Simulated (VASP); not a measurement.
Wanted: the native input for a VASP 6.6.1 run.

- Task: single point
- Functional: PBEsol
- Potentials or basis: VASP PAW PBE potentials, release 64 (Al, Cu)
- Cutoff: 520 eV
- k mesh: 16 × 16 × 16
- Occupations: gaussian, width 0.15 eV
- Spin: no spin polarisation
- Dipole correction: no
- Further INCAR settings: ALGO = Fast; EDIFF = 1e-06; NBANDS = 16

The structure of Al2Cu lies in POSCAR:

```
Al2Cu
1.0
   -2.0246315513      2.0246315513      3.0061643383
    2.0246315513     -2.0246315513      3.0061643383
    2.0246315513      2.0246315513     -3.0061643383
Al Cu
2 1
Direct
    0.7500000000      0.2500000000      0.5000000000
    0.2500000000      0.7500000000      0.5000000000
    0.5000000000      0.5000000000      0.0000000000
```

This cell differs from its parent crystal: strain +0.0500 x Voigt [0, 0, 1, 0, 0, 0].

One way to write it, as run:

INCAR

```
SYSTEM = Al2Cu
ALGO     = Fast           ! electronic algorithm
EDIFF    = 1E-6           ! SCF threshold, eV
ENCUT    = 520            ! plane-wave cutoff, eV
GGA      = PS             ! functional
ISIF     = 2              ! what is computed and relaxed
ISMEAR   = 0              ! smearing method
LASPH    = .True.         ! aspherical terms in the spheres
LCHARG   = .True.         ! write CHGCAR
LELF     = .True.         ! ELF
LREAL    = .False.        ! projectors in reciprocal space
LVHAR    = .True.       
LWAVE    = .False.        ! write WAVECAR
NBANDS   = 16             ! bands
NELM     = 100            ! most SCF steps
PREC     = Accurate       ! precision mode
SIGMA    = 0.15           ! smearing width, eV
```

KPOINTS

```
k-points
0
Gamma
  16 16 16
  0 0 0
```

Potentials or basis: VASP PAW PBE potentials, release 64 (Al, Cu).

Launch:

```sh
$ cat potpaw_PBE.64/Al/POTCAR potpaw_PBE.64/Cu/POTCAR > POTCAR
$ mpirun -np 1 vasp_std > vasp.out
```

Results of the run:

| Quantity | Value |
| --- | --- |
| Pressure | -4.1 GPa |
| Band gap on the k mesh | zero (an odd number of electrons rules out a gap without spin polarisation) |

Caveat: the cell differs from its parent crystal (strain +0.0500 x Voigt [0, 0, 1, 0, 0, 0]); the cell stands under tension; the PAW data sets were made with another functional, which shifts forces and pressure a little.

Run time: 2.9 min on 1 thread of Intel(R) Xeon(R) Platinum 8488C (Sapphire Rapids), on a shared host, peak memory 0.38 GiB.
